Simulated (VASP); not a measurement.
# Ba (Im-3m) in VASP: relaxation of cell and atoms with PBE

Aim: the relaxation of cell and atoms of Ba with PBE.

Program: VASP 6.6.1. These are calculated values, not measurements. Logs are shortened: lines on timing, memory, paths and dates and some standing lists are left out, and cuts for length are marked.

**1. The cell of the first run**

The structure is cubic, space group Im-3m (No. 229). Conventional cell: a = 5.013 Å, b = 5.013 Å, c = 5.013 Å, α = 90.00°, β = 90.00°, γ = 90.00°. Ba (site symmetry m-3m) has 14 Ba at 4.34 to 5.01 Å within 5.7 Å.

**2. Relaxation of cell and atoms, PBE**

File INCAR:

```
SYSTEM = Ba
ALGO = Normal
EDIFF = 1E-7
EDIFFG = -0.02
ENCUT = 500
GGA = PE
GGA_COMPAT = .FALSE.
IBRION = 2
ISIF = 3
ISMEAR = 0
LASPH = .TRUE.
LCHARG = .FALSE.
LREAL = .FALSE.
LWAVE = .FALSE.
NELM = 120
NELMIN = 4
NSW = 60
PREC = Accurate
SIGMA = 0.02
```

File KPOINTS:

```
k-points
0
G
  7 7 7
  0 0 0
```

File POSCAR:

```
Ba
1.0
   -2.5065000000      2.5065000000      2.5065000000
    2.5065000000     -2.5065000000      2.5065000000
    2.5065000000      2.5065000000     -2.5065000000
Ba
1
Direct
    0.0000000000      0.0000000000      0.0000000000
```

Potentials or basis: VASP PAW PBE potentials, release 64 (Ba_sv).

Launch:

```
$ cat potpaw_PBE.64/Ba_sv/POTCAR > POTCAR
$ mpirun -np 1 vasp_std > vasp.out
```

OUTCAR:

```text
SYSTEM = Ba
   EDIFF = 1E-7
   EDIFFG = -0.02
   ENCUT = 500
   GGA = PE
   IBRION = 2
   ISIF = 3
   ISMEAR = 0
   LASPH = .TRUE.
   LREAL = .FALSE.
   NELM = 120
   NELMIN = 4
   NSW = 60
   PREC = Accurate

 ion  position               nearest neighbor table
   1  0.000  0.000  0.000-

  LATTYP: Found a body centered cubic cell.
 ALAT       =     5.0130000000

  Lattice vectors:

 A1 = (  -2.5065000000,   2.5065000000,   2.5065000000)
 A2 = (   2.5065000000,  -2.5065000000,   2.5065000000)
 A3 = (   2.5065000000,   2.5065000000,  -2.5065000000)

Analysis of symmetry for initial positions (statically):
=====================================================================
 Subroutine PRICEL returns:
 Original cell was already a primitive cell.

 Routine SETGRP: Setting up the symmetry group for a
 body centered cubic supercell.

 Subroutine GETGRP returns: Found 48 space group operations
 (whereof 48 operations were pure point group operations)
 out of a pool of 48 trial point group operations.

The static configuration has the point symmetry O_h .

Analysis of symmetry for dynamics (positions and initial velocities):
=====================================================================
 Subroutine PRICEL returns:
 Original cell was already a primitive cell.

 Routine SETGRP: Setting up the symmetry group for a
 body centered cubic supercell.

 Subroutine GETGRP returns: Found 48 space group operations
 (whereof 48 operations were pure point group operations)
 out of a pool of 48 trial point group operations.

The dynamic configuration has the point symmetry O_h .

 Subroutine INISYM returns: Found 48 space group operations
 (whereof 48 operations are pure point group operations),
 and found     1 'primitive' translations

----------------------------------------------------------------------------------------

                                     Primitive cell

  volume of cell :      62.9888

  direct lattice vectors                    reciprocal lattice vectors
    -2.506500000  2.506500000  2.506500000     0.000000000  0.199481348  0.199481348
     2.506500000 -2.506500000  2.506500000     0.199481348  0.000000000  0.199481348
     2.506500000  2.506500000 -2.506500000     0.199481348  0.199481348  0.000000000

  length of vectors
     4.341385349  4.341385349  4.341385349     0.282109228  0.282109228  0.282109228

  position of ions in fractional coordinates (direct lattice)
     0.000000000  0.000000000  0.000000000

  ion indices of the primitive-cell ions
   primitive index   ion index
                 1           1

----------------------------------------------------------------------------------------

 KPOINTS: k-points

Automatic generation of k-mesh.
 Grid dimensions read from file:
 generate k-points for:    7    7    7

 Generating k-lattice:

  Cartesian coordinates                     Fractional coordinates (reciprocal lattice)
     0.000000000  0.028497335  0.028497335     0.142857143  0.000000000  0.000000000
     0.028497335  0.000000000  0.028497335     0.000000000  0.142857143  0.000000000
     0.028497335  0.028497335  0.000000000     0.000000000  0.000000000  0.142857143

  Length of vectors
     0.040301318  0.040301318  0.040301318

  Shift w.r.t. Gamma in fractional coordinates (k-lattice)
     0.000000000  0.000000000  0.000000000

 Subroutine IBZKPT returns following result:
 ===========================================

 Found     20 irreducible k-points:

 Following reciprocal coordinates:
            Coordinates               Weight
  0.000000  0.000000  0.000000      1.000000
  0.142857  0.000000  0.000000     12.000000
  0.285714  0.000000  0.000000     12.000000
  0.428571  0.000000  0.000000     12.000000
  0.142857  0.142857  0.000000     24.000000
  0.285714  0.142857  0.000000     48.000000
[... 12 lines left out ...]
 -0.428571 -0.428571  0.285714      8.000000
 -0.428571  0.428571  0.428571      6.000000
   k-points           NKPTS =     20   k-points in BZ     NKDIM =     20   number of bands    NBANDS=      9
   number of dos      NEDOS =    301   number of ions     NIONS =      1
   total plane-waves  NPLWV =  32768
   dimension x,y,z NGX =    32 NGY =   32 NGZ =   32
   dimension x,y,z NGXF=    64 NGYF=   64 NGZF=   64
   ions per type =               1
   NGX,Y,Z   is equivalent  to a cutoff of  12.25, 12.25, 12.25 a.u.
   NGXF,Y,Z  is equivalent  to a cutoff of  24.51, 24.51, 24.51 a.u.
 SYSTEM =  Ba
   PREC   = accura    normal or accurate (medium, high low for compatibility)
   ISTART =      0    job   : 0-new  1-cont  2-samecut
   ICHARG =      2    charge: 1-file 2-atom 10-const
   ISPIN  =      1    spin polarized calculation?
   LNONCOLLINEAR =      F non collinear calculations
   LSORBIT =      F    spin-orbit coupling
   LASPH  =      T    aspherical Exc in radial PAW
   ENCUT  =  500.0 eV  36.75 Ry    6.06 a.u.   7.92  7.92  7.92*2*pi/ulx,y,z
   NELM   =    120;   NELMIN=  4; NELMDL= -5     # of ELM steps
   EDIFF  = 0.1E-06   stopping-criterion for ELM
   LREAL  =      F    real-space projection
   EDIFFG = -.2E-01   stopping-criterion for IOM
   NSW    =     60    number of steps for IOM
   IBRION =      2    ionic relax: 0-MD 1-quasi-New 2-CG
   NFREE  =      1    steps in history (QN), initial steepest desc. (CG)
   ISIF   =      3    stress and relaxation
   ISYM   =      2    0-nonsym 1-usesym 2-fastsym
   POTIM  = 0.5000    time-step for ionic-motion
   TEBEG  =    0.0;   TEEND  =   0.0 temperature during run
   PSTRESS=    0.0 pullay stress
   NELECT =      10.0000    total number of electrons
   NUPDOWN=      -1.0000    fix difference up-down
   EMIN   =  10.00;   EMAX   =-10.00  energy-range for DOS
   EFERMI =   0.00;   METHOD = LEGACY
   ISMEAR =     0;   SIGMA  =   0.02  broadening in eV -4-tet -1-fermi 0-gaus
   EFERMI_NEDOS =   21; number of points for ismear=-14 and -15
   IALGO  =     38    algorithm
   IMIX   =      4    mixing-type and parameters
     AMIX     =   0.40;   BMIX     =  1.00
     AMIX_MAG =   1.60;   BMIX_MAG =  1.00
  volume/ion in A,a.u.               =      62.99       425.07
  Fermi-wavevector in a.u.,A,eV,Ry     =   0.886449  1.675146 10.691349  0.785792
  Thomas-Fermi vector in A             =   2.007617
   LORBIT       =      0    0 simple, 1 ext, 2 COOP (PROOUT), +10 PAW based schemes
   GGA     = PE    functional components
   LHFCALC =     F    Hartree Fock is set to
   AEXX    =    0.0000 exact exchange contribution
   IVDW    =     0    specifies the selected vdW correction
   LEPSILON=     F    determine dielectric tensor
   LRPA    =     F    only Hartree local field effects (RPA)
 conjugate gradient relaxation of ions
 non-spin polarized calculation
 Gauss-broadening in eV      SIGMA  =   0.02
  energy-cutoff  :      500.00
  volume of cell :       62.99
 maximum number of plane-waves:      1621
   NGX = 15   NGY = 15   NGZ = 15

--------------------------------------- Ionic step        1  -------------------------------------------

 number of electron      10.0000000 magnetization

 number of electron       9.9999999 magnetization

 Free energy of the ion-electron system (eV)
  ---------------------------------------------------
  ext. energy  EPLUGINS =         0.00000000
  ---------------------------------------------------
  free energy    TOTEN  =        -1.90075251 eV

  energy without entropy =       -1.90002000  energy(sigma->0) =       -1.90038626

------------------------ aborting loop because EDIFF is reached ----------------------------------------

  FORCE on cell =-STRESS in cart. coord.  units (eV):
  Direction    XX          YY          ZZ          XY          YZ          ZX
  --------------------------------------------------------------------------------------
  -------------------------------------------------------------------------------------
  Total        0.0838918      0.0838918      0.0838918      0.0000000      0.0000000     -0.0000000
  in kB        2.1338661      2.1338661      2.1338661      0.0000000      0.0000000     -0.0000000
  external PRESSURE =       2.1338661 kB  Pullay stress =       0.0000000 kB

 VOLUME and BASIS-vectors are now :
 -----------------------------------------------------------------------------
  energy-cutoff  :      500.00
  volume of cell :       62.99
      direct lattice vectors                 reciprocal lattice vectors
    -2.506500000  2.506500000  2.506500000     0.000000000  0.199481348  0.199481348
     2.506500000 -2.506500000  2.506500000     0.199481348  0.000000000  0.199481348
     2.506500000  2.506500000 -2.506500000     0.199481348  0.199481348  0.000000000
[... 36 lines left out ...]
 POSITION                                       TOTAL-FORCE (eV/Angst)
 -----------------------------------------------------------------------------------
      2.51664      2.51664      2.51664        -0.000000     -0.000000      0.000000
 -----------------------------------------------------------------------------------
    total drift:                               -0.000000     -0.000000      0.000000

  FREE ENERGIE OF THE ION-ELECTRON SYSTEM (eV)
  ---------------------------------------------------
  free  energy   TOTEN  =        -1.9015049908 eV

  energy  without entropy=       -1.9008142853  energy(sigma->0) =       -1.90115964

--------------------------------------- Ionic step        3  -------------------------------------------

 number of electron      10.0000002 magnetization

 Free energy of the ion-electron system (eV)
  ---------------------------------------------------
  ext. energy  EPLUGINS =         0.00000000
  ---------------------------------------------------
  free energy    TOTEN  =        -1.90172969 eV

  energy without entropy =       -1.90106985  energy(sigma->0) =       -1.90139977

 E-fermi :   1.4706     XC(G=0):  -7.3338

 val. band max:        1.4607112717   @ k =  -0.4286  -0.4286   0.1429
 cond. band min:       1.5780700825   @ k =  -0.4286   0.4286   0.2857
 fundamental gap:      0.1173588108
 Fermi energy:         1.4705883693

 k-point     1 :       0.0000    0.0000    0.0000
  band No.  band energies     occupation
      1     -27.3569      2.00000
      2     -12.3190      2.00000
      3     -12.3190      2.00000
      4     -12.3190      2.00000
      5      -1.1726      2.00000
      6       3.3673      0.00000
      7       3.3673      0.00000
      8       3.3673      0.00000
      9       4.7446      0.00000

 k-point     2 :       0.1429    0.0000    0.0000
  band No.  band energies     occupation
      1     -27.3496      2.00000
      2     -12.4039      2.00000
      3     -12.3454      2.00000
      4     -12.3194      2.00000
      5      -0.8121      2.00000
      6       3.0922      0.00000
      7       3.1608      0.00000
      8       3.7425      0.00000
      9       4.4374      0.00000
[... 236 lines left out ...]
 POSITION                                       TOTAL-FORCE (eV/Angst)
 -----------------------------------------------------------------------------------
      0.00000      0.00000      0.00000         0.000000     -0.000000      0.000000
 -----------------------------------------------------------------------------------
    total drift:                               -0.000000      0.000000     -0.000000

  FREE ENERGIE OF THE ION-ELECTRON SYSTEM (eV)
  ---------------------------------------------------
  free  energy   TOTEN  =        -1.9017296899 eV

  energy  without entropy=       -1.9010698463  energy(sigma->0) =       -1.90139977

 reached required accuracy - stopping structural energy minimisation
```

It took 31 s on 1 thread of Intel Xeon 8481C, shared host; peak memory 0.18 GiB.

What came out:

- Free energy: -1.9017 eV
- Relaxed volume: 64.54 Å³/atom
- Relaxed cell: a = 4.377 Å, b = 4.377 Å, c = 4.377 Å, α = 109.47°, β = 109.47°, γ = 109.47°
- Space group after relaxing (to 0.1 Å): Im-3m (No. 229)
- Energy gained by relaxing: 1.0 meV/atom
- Ionic steps: 3
- Pressure after relaxing: 0.0 GPa
- Band gap on the k mesh: zero (bands 5 and 6 overlap by 0.66 eV)

Step by step:
| step | energy change (eV) | largest force (eV/Å) | pressure (GPa) | volume (Å³) |
| --- | --- | --- | --- | --- |
| 1 | 0.0000 | 0.0000 | 0.21 | 62.99 |
| 2 | -0.0008 | 0.0000 | 0.10 | 63.76 |
| 3 | -0.0010 | 0.0000 | -0.01 | 64.54 |

Final structure:
```yaml
crystal:
  lattice:
    - [-2.52686, 2.52686, 2.52686]
    - [2.52686, -2.52686, 2.52686]
    - [2.52686, 2.52686, -2.52686]
  atoms:
    - { symbol: Ba, position: [0.00000, 0.00000, 0.00000] }
```

Levels at points of the mesh, in eV from the Fermi level:
| k point | band 1 | band 2 | band 3 | band 4 | band 5 | band 6 | band 7 | band 8 | band 9 |
| --- | --- | --- | --- | --- | --- | --- | --- | --- | --- |
| (0.00, 0.00, 0.00) | -28.83 | -13.79 | -13.79 | -13.79 | -2.64 | 1.90 | 1.90 | 1.90 | 3.27 |

Caveat: spin-orbit coupling is left out, which moves the levels of the heavy elements. Zero-point motion and thermal expansion aren't in these numbers.

The gap in the log of VASP goes by the Fermi energy; the results here count the filled bands.